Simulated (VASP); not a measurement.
# InBiO2 (R3m) in VASP: single point with PBE

Aim: the single point of InBiO2 with PBE.

All numbers are computed with VASP 6.6.1; they aren't measurements. Logs are shortened: lines on timing, memory, paths and dates and some standing lists are left out, and cuts for length are marked.

## Step 1: The cell of the first run

The structure is trigonal, space group R3m (No. 160). Conventional cell: a = 3.561 Å, b = 3.561 Å, c = 20.842 Å, α = 90.00°, β = 90.00°, γ = 120.00°. Within 2.8 Å of In (site symmetry 3m) lie 4 O at 2.11 to 2.17 Å. Within 3.3 Å of Bi (site symmetry 3m) lie 4 O at 2.51 to 2.72 Å. Within 2.9 Å of O (site symmetry 3m) lie 3 In at 2.17 Å and 1 Bi at 2.72 Å. Within 2.8 Å of O (site symmetry 3m) lie 1 In at 2.11 Å and 3 Bi at 2.51 Å.

The cell was generated, and may not be a known phase.

## Step 2: Single point, PBE

INCAR reads:

```
  PREC = Accurate
  ENCUT = 600
  EDIFF = 1E-6
  ISMEAR = 0
  SIGMA = 0.15
  LREAL = False
  LASPH = True
  NELM = 120
  ALGO = Normal
  ISIF = 2
  LWAVE = False
  LCHARG = False
  GGA = PE
  NBANDS = 28
  GGA_COMPAT = False
```

KPOINTS reads:

```
Automatic mesh
0
Gamma
  4 4 4
```

POSCAR reads:

```
InBiO2
1.0
    1.7806633021      1.0280664368      6.9472877457
   -1.7806633021      1.0280664368      6.9472877457
    0.0000000000     -2.0561328736      6.9472877457
In Bi O
1 1 2
Direct
    0.4971505684      0.4971505684      0.4971505684
    0.9938232531      0.9938232531      0.9938232531
    0.8631118416      0.8631118416      0.8631118416
    0.3959153069      0.3959153069      0.3959153069
```

Potentials or basis: VASP PAW PBE potentials, release 64 (In_d, Bi_d, O).

Launch:

```bash
cat potpaw_PBE.64/In_d/POTCAR potpaw_PBE.64/Bi_d/POTCAR potpaw_PBE.64/O/POTCAR > POTCAR
mpirun -np 1 vasp_std > vasp.out
```

OUTCAR:

```text
PREC = Accurate
   ENCUT = 600
   EDIFF = 1E-6
   ISMEAR = 0
   LREAL = False
   LASPH = True
   NELM = 120
   ISIF = 2
   GGA = PE

 ion  position               nearest neighbor table
   1  0.497  0.497  0.497-   4 2.11   3 2.17   3 2.17   3 2.17
   2  0.994  0.994  0.994-   4 2.51   4 2.51   4 2.51   3 2.72
   3  0.863  0.863  0.863-   1 2.17   1 2.17   1 2.17   2 2.72
   4  0.396  0.396  0.396-   1 2.11   2 2.51   2 2.51   2 2.51

  LATTYP: Found a trigonal (rhomboedric) cell.
 ALAT       =     7.2451700750
 COS(alpha) =     0.8791917918

  Lattice vectors:

 A1 = (   1.7806633021,   1.0280664368,   6.9472877457)
 A2 = (  -1.7806633021,   1.0280664368,   6.9472877457)
 A3 = (   0.0000000000,  -2.0561328736,   6.9472877457)

Analysis of symmetry for initial positions (statically):
=====================================================================
 Subroutine PRICEL returns:
 Original cell was already a primitive cell.

 Routine SETGRP: Setting up the symmetry group for a
 trigonal (rhombohedral) supercell.

 Subroutine GETGRP returns: Found  6 space group operations
 (whereof  6 operations were pure point group operations)
 out of a pool of 12 trial point group operations.

The static configuration has the point symmetry C_3v.

Analysis of symmetry for dynamics (positions and initial velocities):
=====================================================================
 Subroutine PRICEL returns:
 Original cell was already a primitive cell.

 Routine SETGRP: Setting up the symmetry group for a
 trigonal (rhombohedral) supercell.

 Subroutine GETGRP returns: Found  6 space group operations
 (whereof  6 operations were pure point group operations)
 out of a pool of 12 trial point group operations.

The dynamic configuration has the point symmetry C_3v.

 Subroutine INISYM returns: Found  6 space group operations
 (whereof  6 operations are pure point group operations),
 and found     1 'primitive' translations

----------------------------------------------------------------------------------------

                                     Primitive cell

  volume of cell :      76.3079

  direct lattice vectors                    reciprocal lattice vectors
     1.780663302  1.028066437  6.947287746     0.280794241  0.162116631  0.047980355
    -1.780663302  1.028066437  6.947287746    -0.280794241  0.162116631  0.047980355
     0.000000000 -2.056132874  6.947287746     0.000000000 -0.324233261  0.047980355

  length of vectors
     7.245170075  7.245170075  7.245170075     0.327764126  0.327764126  0.327764126

  position of ions in fractional coordinates (direct lattice)
     0.497150568  0.497150568  0.497150568
     0.993823253  0.993823253  0.993823253
     0.863111842  0.863111842  0.863111842
     0.395915307  0.395915307  0.395915307

  ion indices of the primitive-cell ions
   primitive index   ion index
                 1           1
                 2           2
                 3           3
                 4           4

----------------------------------------------------------------------------------------

 KPOINTS: Automatic mesh

Automatic generation of k-mesh.
 Grid dimensions read from file:
 generate k-points for:    4    4    4

 Generating k-lattice:

  Cartesian coordinates                     Fractional coordinates (reciprocal lattice)
     0.070198560  0.040529158  0.011995089     0.250000000  0.000000000  0.000000000
    -0.070198560  0.040529158  0.011995089     0.000000000  0.250000000  0.000000000
     0.000000000 -0.081058315  0.011995089     0.000000000  0.000000000  0.250000000

  Length of vectors
     0.081941031  0.081941031  0.081941031

  Shift w.r.t. Gamma in fractional coordinates (k-lattice)
     0.000000000  0.000000000  0.000000000

 Subroutine IBZKPT returns following result:
 ===========================================

 Found     13 irreducible k-points:

 Following reciprocal coordinates:
            Coordinates               Weight
  0.000000  0.000000  0.000000      1.000000
  0.250000 -0.000000  0.000000      6.000000
  0.500000 -0.000000  0.000000      3.000000
  0.250000  0.250000  0.000000      6.000000
  0.500000  0.250000  0.000000     12.000000
 -0.250000  0.250000  0.000000      6.000000
  0.500000  0.500000  0.000000      3.000000
  0.250000  0.250000  0.250000      2.000000
  0.500000  0.250000  0.250000      6.000000
 -0.250000  0.250000  0.250000      6.000000
  0.500000  0.500000  0.250000      6.000000
 -0.250000  0.500000  0.250000      6.000000
  0.500000  0.500000  0.500000      1.000000
   k-points           NKPTS =     13   k-points in BZ     NKDIM =     13   number of bands    NBANDS=     28
   number of dos      NEDOS =    301   number of ions     NIONS =      4
   total plane-waves  NPLWV = 216000
   dimension x,y,z NGX =    60 NGY =   60 NGZ =   60
   dimension x,y,z NGXF=   120 NGYF=  120 NGZF=  120
   ions per type =               1   1   2
   NGX,Y,Z   is equivalent  to a cutoff of  13.77, 13.77, 13.77 a.u.
   NGXF,Y,Z  is equivalent  to a cutoff of  27.53, 27.53, 27.53 a.u.
 SYSTEM =  unknown system
   PREC   = accura    normal or accurate (medium, high low for compatibility)
   ISTART =      0    job   : 0-new  1-cont  2-samecut
   ICHARG =      2    charge: 1-file 2-atom 10-const
   ISPIN  =      1    spin polarized calculation?
   LNONCOLLINEAR =      F non collinear calculations
   LSORBIT =      F    spin-orbit coupling
   LASPH  =      T    aspherical Exc in radial PAW
   ENCUT  =  600.0 eV  44.10 Ry    6.64 a.u.  14.47 14.47 14.47*2*pi/ulx,y,z
   NELM   =    120;   NELMIN=  2; NELMDL= -5     # of ELM steps
   EDIFF  = 0.1E-05   stopping-criterion for ELM
   LREAL  =      F    real-space projection
   EDIFFG = 0.1E-04   stopping-criterion for IOM
   NSW    =      0    number of steps for IOM
   IBRION =     -1    ionic relax: 0-MD 1-quasi-New 2-CG
   NFREE  =      0    steps in history (QN), initial steepest desc. (CG)
   ISIF   =      2    stress and relaxation
   ISYM   =      2    0-nonsym 1-usesym 2-fastsym
   POTIM  = 0.5000    time-step for ionic-motion
   TEBEG  =    0.0;   TEEND  =   0.0 temperature during run
   PSTRESS=    0.0 pullay stress
   NELECT =      40.0000    total number of electrons
   NUPDOWN=      -1.0000    fix difference up-down
   EMIN   =  10.00;   EMAX   =-10.00  energy-range for DOS
   EFERMI =   0.00;   METHOD = LEGACY
   ISMEAR =     0;   SIGMA  =   0.15  broadening in eV -4-tet -1-fermi 0-gaus
   EFERMI_NEDOS =   21; number of points for ismear=-14 and -15
   IALGO  =     38    algorithm
   IMIX   =      4    mixing-type and parameters
     AMIX     =   0.40;   BMIX     =  1.00
     AMIX_MAG =   1.60;   BMIX_MAG =  1.00
  volume/ion in A,a.u.               =      19.08       128.74
  Fermi-wavevector in a.u.,A,eV,Ry     =   1.319993  2.494425 23.706542  1.742382
  Thomas-Fermi vector in A             =   2.449851
   LORBIT       =      0    0 simple, 1 ext, 2 COOP (PROOUT), +10 PAW based schemes
   GGA     = PE    functional components
   LHFCALC =     F    Hartree Fock is set to
   AEXX    =    0.0000 exact exchange contribution
   IVDW    =     0    specifies the selected vdW correction
   LEPSILON=     F    determine dielectric tensor
   LRPA    =     F    only Hartree local field effects (RPA)
 non-spin polarized calculation
 Gauss-broadening in eV      SIGMA  =   0.15
  energy-cutoff  :      600.00
  volume of cell :       76.31
 maximum number of plane-waves:      2563
 NGX is ok and might be reduce to    60
   NGX = 29   NGY = 29   NGZ = 29

 number of electron      39.9999998 magnetization

 Free energy of the ion-electron system (eV)
  ---------------------------------------------------
  ext. energy  EPLUGINS =         0.00000000
  ---------------------------------------------------
  free energy    TOTEN  =       -19.95807359 eV

  energy without entropy =      -19.95219725  energy(sigma->0) =      -19.95513542

 E-fermi :   6.6788     XC(G=0): -10.0333

 val. band max:        6.5238663244   @ k =   0.2500   0.2500   0.0000
 cond. band min:       6.8390308607   @ k =   0.0000   0.0000   0.0000
 fundamental gap:      0.3151645363
 Fermi energy:         6.6787684512

 k-point     1 :       0.0000    0.0000    0.0000
  band No.  band energies     occupation
      1     -16.9695      2.00000
      2     -16.8859      2.00000
      3     -16.8859      2.00000
      4     -16.8624      2.00000
      5     -16.8624      2.00000
      6     -12.8948      2.00000
[... 20 lines left out ...]
     27      14.6747      0.00000
     28      15.8092      0.00000

 k-point     2 :       0.2500   -0.0000    0.0000
  band No.  band energies     occupation
      1     -16.9492      2.00000
      2     -16.9096      2.00000
      3     -16.8846      2.00000
      4     -16.8720      2.00000
      5     -16.8243      2.00000
      6     -12.8168      2.00000
[... 20 lines left out ...]
     27      15.0479      0.00000
     28      15.2565      0.00000

 k-point     3 :       0.5000   -0.0000    0.0000
  band No.  band energies     occupation
      1     -16.9719      2.00000
      2     -16.9397      2.00000
      3     -16.8790      2.00000
      4     -16.8566      2.00000
      5     -16.7645      2.00000
      6     -12.7566      2.00000
[... 20 lines left out ...]
     27      14.7167      0.00000
     28      15.2265      0.00000

 k-point     4 :       0.2500    0.2500    0.0000
  band No.  band energies     occupation
      1     -16.9491      2.00000
      2     -16.9097      2.00000
      3     -16.8846      2.00000
      4     -16.8720      2.00000
      5     -16.8243      2.00000
      6     -12.8163      2.00000
[... 237 lines left out ...]
     27      15.0569      0.00000
     28      15.8456      0.00000

 k-point    12 :      -0.2500    0.5000    0.2500
  band No.  band energies     occupation
      1     -16.9440      2.00000
      2     -16.9077      2.00000
      3     -16.8946      2.00000
      4     -16.8715      2.00000
      5     -16.7955      2.00000
      6     -12.7559      2.00000
[... 20 lines left out ...]
     27      14.4414      0.00000
     28      15.0152      0.00000

 k-point    13 :       0.5000    0.5000    0.5000
  band No.  band energies     occupation
      1     -16.9692      2.00000
      2     -16.8858      2.00000
      3     -16.8858      2.00000
      4     -16.8624      2.00000
      5     -16.8624      2.00000
      6     -12.8828      2.00000
[... 20 lines left out ...]
     27      15.5235      0.00000
     28      17.0011      0.00000

------------------------ aborting loop because EDIFF is reached ----------------------------------------

  FORCE on cell =-STRESS in cart. coord.  units (eV):
  Direction    XX          YY          ZZ          XY          YZ          ZX
  --------------------------------------------------------------------------------------
  -------------------------------------------------------------------------------------
  Total       -0.1132941     -0.1132941      0.0549054      0.0000000      0.0000000     -0.0000000
  in kB       -2.3787467     -2.3787467      1.1528067      0.0000000      0.0000000     -0.0000000
  external PRESSURE =      -1.2015623 kB  Pullay stress =       0.0000000 kB

 VOLUME and BASIS-vectors are now :
 -----------------------------------------------------------------------------
  energy-cutoff  :      600.00
  volume of cell :       76.31
      direct lattice vectors                 reciprocal lattice vectors
     1.780663302  1.028066437  6.947287746     0.280794241  0.162116631  0.047980355
    -1.780663302  1.028066437  6.947287746    -0.280794241  0.162116631  0.047980355
     0.000000000 -2.056132874  6.947287746     0.000000000 -0.324233261  0.047980355

 POSITION                                       TOTAL-FORCE (eV/Angst)
 -----------------------------------------------------------------------------------
      0.00000      0.00000     10.36154         0.000000     -0.000000      0.030267
      0.00000      0.00000     20.71313         0.000000     -0.000000     -0.023698
      0.00000      0.00000     17.98886         0.000000     -0.000000      0.024520
      0.00000      0.00000      8.25161         0.000000      0.000000     -0.031088
 -----------------------------------------------------------------------------------
    total drift:                                0.000000      0.000000     -0.000166

  FREE ENERGIE OF THE ION-ELECTRON SYSTEM (eV)
  ---------------------------------------------------
  free  energy   TOTEN  =       -19.9580735871 eV

  energy  without entropy=      -19.9521972539  energy(sigma->0) =      -19.95513542
```

Wall time 1.8 min (1 thread of Intel Xeon (Emerald Rapids), shared host); peak memory 0.48 GiB.

Results:

```
Free energy            : -19.9581 eV
Pressure               : -0.1 GPa
Largest force          : 0.031 eV/Å
Band gap on the k mesh : 0.32 eV (least direct gap 0.37 eV)
```

Forces on the atoms (eV/Å):
```
In   0.000  0.000  0.030
Bi   0.000  0.000 -0.024
O    0.000  0.000  0.025
O    0.000  0.000 -0.031
```

Levels at points of the mesh, in eV from the valence-band top:
| k point | band 16 | band 17 | band 18 | band 19 | band 20 | band 21 | band 22 | band 23 | band 24 | band 25 |
| --- | --- | --- | --- | --- | --- | --- | --- | --- | --- | --- |
| (0.00, 0.00, 0.00) | -3.70 | -3.70 | -3.03 | -3.03 | -1.01 | 0.32 | 4.24 | 4.24 | 5.42 | 8.01 |
| (0.50, 0.00, 0.00) | -5.10 | -4.52 | -3.61 | -2.77 | -1.30 | 1.37 | 2.82 | 2.95 | 3.29 | 5.15 |
| (0.50, 0.50, 0.00) | -4.59 | -4.21 | -3.82 | -3.51 | -1.82 | 1.77 | 2.75 | 2.78 | 3.63 | 5.73 |
| (0.50, 0.50, 0.50) | -3.66 | -3.07 | -3.07 | -2.95 | -2.25 | 1.17 | 4.12 | 4.27 | 4.27 | 8.26 |

Caveat: the k points lie up to 0.51 Å⁻¹ apart; spin-orbit coupling is left out, which moves the levels of the heavy elements. A k mesh can miss the band edges.
